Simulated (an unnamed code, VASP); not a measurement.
**Pd in VASP and in the unnamed code**

```
Pd
1.0
     0.00000    1.94490    1.94490
     1.94490    0.00000    1.94490
     1.94490    1.94490    0.00000
Pd
1
Direct
  0.00000 0.00000 0.00000
```

Alike in both runs: task relaxation of cell and atoms; functional LDA; k mesh 14 × 14 × 14; occupations fermi-dirac, width 0.1 eV; no spin polarisation.

```csv
,VASP,unnamed code
version,VASP 6.6.1,unnamed code
potentials or method,"VASP PAW LDA potentials, release 64 (Pd), cutoff 600 eV","plane waves (420 eV) with PAW, scalar-relativistic"
valence electrons in the cell,10,18
```

```tsv
	VASP	unnamed code	unnamed code less VASP
relaxed volume (Å³/atom)	14.19	14.18	-0.014
relaxed cell length with the largest relative difference (Å)	2.718	2.717	-0.0009
```

LDA's correlation is that of Perdew and Zunger in VASP and of Perdew and Wang (1992) in the unnamed code. VASP's potentials hold 10 valence electrons a cell and the unnamed code's 18, so a difference there can come from the potentials and not from the codes.
